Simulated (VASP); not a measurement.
The system is K3Pd.

```
K Pd
1.0
     8.09162    0.00000    0.00000
    -4.04581    7.00755    0.00000
     0.00000    0.00000    5.58994
K Pd
6 2
Direct
  0.81374 0.62748 0.25000
  0.18626 0.81374 0.75000
  0.37252 0.18626 0.25000
  0.18626 0.37252 0.75000
  0.81374 0.18626 0.25000
  0.62748 0.81374 0.75000
  0.33333 0.66667 0.25000
  0.66667 0.33333 0.75000
```

```yaml
Program: VASP 6.6.1
Task: relaxation of cell and atoms
Functional: PBE
Potentials_or_basis: VASP PAW PBE potentials, release 64 (K_sv, Pd)
Cutoff: 600 eV
k_mesh: 6 × 6 × 8
Occupations: gaussian, width 0.1 eV
Spin: no spin polarisation
```

At the start: pressure 0.3 GPa; volume 39.62 Å³/atom.

How do energy, volume and symmetry change on relaxing?

Over 10 steps the energy falls by 2.5 meV/atom and the volume is 41.68 Å³/atom (+5.2 %); space group P6_3/mmc (No. 194, to 0.1 Å) before and after.

The path:
| step | energy change (eV) | largest force (eV/Å) | pressure (GPa) | volume (Å³) |
| --- | --- | --- | --- | --- |
| 1 | 0.0000 | 0.0283 | 0.29 | 316.96 |
| 2 | -0.0056 | 0.0159 | 0.18 | 320.25 |
| 3 | -0.0104 | 0.0083 | -0.01 | 327.01 |
| 4 | -0.0105 | 0.0101 | -0.04 | 327.54 |
| 5 | -0.0117 | 0.0148 | -0.02 | 327.68 |
| 6 | -0.0143 | 0.0286 | 0.00 | 328.07 |
| 7 | -0.0149 | 0.0556 | 0.05 | 328.75 |
| 8 | -0.0154 | 0.0440 | 0.03 | 328.49 |
| 9 | -0.0171 | 0.0349 | 0.02 | 329.74 |
| 10 | -0.0197 | 0.0059 | 0.00 | 333.46 |

Final structure:
```xyz
8
Lattice="8.4067 0.0000 0.0000 -4.2033 7.2804 0.0000 0.0000 0.0000 5.4484" Properties=species:S:1:pos:R:3 pbc="T T T"
K     4.2033    4.5413    1.3621
K    -1.8312    5.9109    4.0863
K     2.3721    1.3695    1.3621
K     0.0000    2.7391    4.0863
K     6.0346    1.3695    1.3621
K     1.8312    5.9109    4.0863
Pd    0.0000    4.8536    1.3621
Pd    4.2033    2.4268    4.0863
```

Cost: the PBE cell relaxation behind this (8 atoms in its input) needed 65 min on 2 MPI ranks of AMD EPYC 9R45 (Zen 5). Command: `mpirun -np 2 vasp_std > vasp.out`. The host was shared with other jobs.
